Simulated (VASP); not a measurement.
# CaO (Fm-3m) in VASP: a series of runs, part 2 of 2

VASP 6.6.1. Earlier steps stand in the parts before.

### 3 Single point, PBE

This run uses another cell than the first one, of 14.09 Å³/atom.

INCAR

```
  PREC = Accurate
  ENCUT = 600
  EDIFF = 1E-6
  ISMEAR = 0
  SIGMA = 0.02
  LREAL = False
  LASPH = True
  NELM = 120
  ALGO = Normal
  ISIF = 2
  LWAVE = False
  LCHARG = False
  GGA = PE
  NBANDS = 15
  GGA_COMPAT = False
```

KPOINTS

```
Automatic mesh
0
Gamma
  12 12 12
```

POSCAR

```
CaO
1.0
    0.0000000000      2.4153986505      2.4153986505
    2.4153986505      0.0000000000      2.4153986505
    2.4153986505      2.4153986505      0.0000000000
Ca O
1 1
Direct
    0.0000000000      0.0000000000      0.0000000000
    0.5000000000      0.5000000000      0.5000000000
```

Potentials or basis: VASP PAW PBE potentials, release 64 (Ca_sv, O).

On the command line:

```
$ cat potpaw_PBE.64/Ca_sv/POTCAR potpaw_PBE.64/O/POTCAR > POTCAR
$ mpirun -np 1 vasp_std > vasp.out
```

OUTCAR:

```text
PREC = Accurate
   ENCUT = 600
   EDIFF = 1E-6
   ISMEAR = 0
   LREAL = False
   LASPH = True
   NELM = 120
   ISIF = 2
   GGA = PE

 ion  position               nearest neighbor table
   1  0.000  0.000  0.000-   2 2.42   2 2.42   2 2.42   2 2.42   2 2.42   2 2.42
   2  0.500  0.500  0.500-   1 2.42   1 2.42   1 2.42   1 2.42   1 2.42   1 2.42

  LATTYP: Found a face centered cubic cell.
 ALAT       =     4.8307973010

  Lattice vectors:

 A1 = (   0.0000000000,   2.4153986505,   2.4153986505)
 A2 = (   2.4153986505,   0.0000000000,   2.4153986505)
 A3 = (   2.4153986505,   2.4153986505,   0.0000000000)

Analysis of symmetry for initial positions (statically):
=====================================================================
 Subroutine PRICEL returns:
 Original cell was already a primitive cell.

 Routine SETGRP: Setting up the symmetry group for a
 face centered cubic supercell.

 Subroutine GETGRP returns: Found 48 space group operations
 (whereof 48 operations were pure point group operations)
 out of a pool of 48 trial point group operations.

The static configuration has the point symmetry O_h .

Analysis of symmetry for dynamics (positions and initial velocities):
=====================================================================
 Subroutine PRICEL returns:
 Original cell was already a primitive cell.

 Routine SETGRP: Setting up the symmetry group for a
 face centered cubic supercell.

 Subroutine GETGRP returns: Found 48 space group operations
 (whereof 48 operations were pure point group operations)
 out of a pool of 48 trial point group operations.

The dynamic configuration has the point symmetry O_h .

 Subroutine INISYM returns: Found 48 space group operations
 (whereof 48 operations are pure point group operations),
 and found     1 'primitive' translations

----------------------------------------------------------------------------------------

                                     Primitive cell

  volume of cell :      28.1836

  direct lattice vectors                    reciprocal lattice vectors
[... 118 lines left out ...]
 non-spin polarized calculation
 Gauss-broadening in eV      SIGMA  =   0.02
  energy-cutoff  :      600.00
  volume of cell :       28.18
 maximum number of plane-waves:       960
   NGX = 13   NGY = 13   NGZ = 13

 number of electron      15.9999999 magnetization

 Free energy of the ion-electron system (eV)
  ---------------------------------------------------
  ext. energy  EPLUGINS =         0.00000000
  ---------------------------------------------------
  free energy    TOTEN  =       -12.80758832 eV

  energy without entropy =      -12.80758832  energy(sigma->0) =      -12.80758832

 E-fermi :   2.3434     XC(G=0): -10.4015

 val. band max:        2.2635137542   @ k =   0.0000   0.0000   0.0000
 cond. band min:       5.9034943724   @ k =   0.5000   0.5000   0.0000
 fundamental gap:      3.6399806182
 Fermi energy:         2.3434073428

 k-point     1 :       0.0000    0.0000    0.0000
  band No.  band energies     occupation
      1     -35.4358      2.00000
      2     -16.2106      2.00000
      3     -16.2106      2.00000
      4     -16.2106      2.00000
      5     -13.2397      2.00000
      6       2.2635      2.00000
      7       2.2635      2.00000
      8       2.2635      2.00000
      9       6.8549      0.00000
     10       8.4516      0.00000
     11       8.4516      0.00000
     12       8.4516      0.00000
     13       9.9290      0.00000
     14       9.9290      0.00000
[... 401 lines left out ...]
      2     -17.1246      2.00000
      3     -16.3890      2.00000
      4     -16.2869      2.00000
      5     -12.2701      2.00000
      6       0.0174      2.00000
      7       1.1519      2.00000
      8       1.1670      2.00000
      9       9.0780      0.00000
     10       9.4052      0.00000
     11      10.5876      0.00000
     12      11.1833      0.00000
     13      12.4815      0.00000
     14      13.4134      0.00000
     15      16.0504      0.00000

 [... further k-points ...]

------------------------ aborting loop because EDIFF is reached ----------------------------------------

  FORCE on cell =-STRESS in cart. coord.  units (eV):
  Direction    XX          YY          ZZ          XY          YZ          ZX
  --------------------------------------------------------------------------------------
  -------------------------------------------------------------------------------------
  Total        0.0751885      0.0751885      0.0751885      0.0000000      0.0000000      0.0000000
  in kB        4.2743049      4.2743049      4.2743049      0.0000000      0.0000000      0.0000000
  external PRESSURE =       4.2743049 kB  Pullay stress =       0.0000000 kB

 VOLUME and BASIS-vectors are now :
 -----------------------------------------------------------------------------
  energy-cutoff  :      600.00
  volume of cell :       28.18
      direct lattice vectors                 reciprocal lattice vectors
     0.000000000  2.415398650  2.415398650    -0.207005167  0.207005167  0.207005167
     2.415398650  0.000000000  2.415398650     0.207005167 -0.207005167  0.207005167
     2.415398650  2.415398650  0.000000000     0.207005167  0.207005167 -0.207005167

 POSITION                                       TOTAL-FORCE (eV/Angst)
 -----------------------------------------------------------------------------------
      0.00000      0.00000      0.00000         0.000000     -0.000000     -0.000000
      2.41540      2.41540      2.41540        -0.000000      0.000000      0.000000
 -----------------------------------------------------------------------------------
    total drift:                                0.000000      0.000000      0.000000

  FREE ENERGIE OF THE ION-ELECTRON SYSTEM (eV)
  ---------------------------------------------------
  free  energy   TOTEN  =       -12.8075883227 eV

  energy  without entropy=      -12.8075883227  energy(sigma->0) =      -12.80758832
```

OSZICAR:

```text
N       E                     dE             d eps       ncg     rms          rms(c)
DAV:   1     0.134434411395E+03    0.13443E+03   -0.91909E+03  2160   0.122E+03
DAV:   2    -0.883280944103E+01   -0.14327E+03   -0.13402E+03  2679   0.304E+02
DAV:   3    -0.143430229403E+02   -0.55102E+01   -0.54690E+01  2581   0.621E+01
DAV:   4    -0.145154254547E+02   -0.17240E+00   -0.17229E+00  3116   0.947E+00
DAV:   5    -0.145168780706E+02   -0.14526E-02   -0.14526E-02  2519   0.812E-01    0.856E+00
DAV:   6    -0.128877695070E+02    0.16291E+01   -0.51582E+00  2406   0.220E+01    0.364E+00
DAV:   7    -0.128110596362E+02    0.76710E-01   -0.41783E-01  2364   0.666E+00    0.181E+00
DAV:   8    -0.128084259820E+02    0.26337E-02   -0.78033E-02  2797   0.303E+00    0.423E-01
DAV:   9    -0.128069325122E+02    0.14935E-02   -0.46777E-03  2230   0.571E-01    0.112E-01
DAV:  10    -0.128076125994E+02   -0.68009E-03   -0.76263E-04  2672   0.248E-01    0.444E-02
DAV:  11    -0.128075883213E+02    0.24278E-04   -0.49567E-05  2619   0.844E-02    0.677E-03
DAV:  12    -0.128075883227E+02   -0.14691E-08   -0.79044E-06  2517   0.247E-02
   1 F= -.12807588E+02 E0= -.12807588E+02  d E =-.230030E-11
```

It took 22 s on 1 thread of Intel Xeon 8481C, shared host; peak memory 0.18 GiB.

What came out:

| Item | Value |
| --- | --- |
| Free energy | -12.8076 eV |
| Pressure | 0.4 GPa |
| Band gap on the k mesh | 3.64 eV (least direct gap 4.02 eV) |

A k mesh can miss the band edges. PBE gaps usually lie below the measured ones, often by a third to a half.
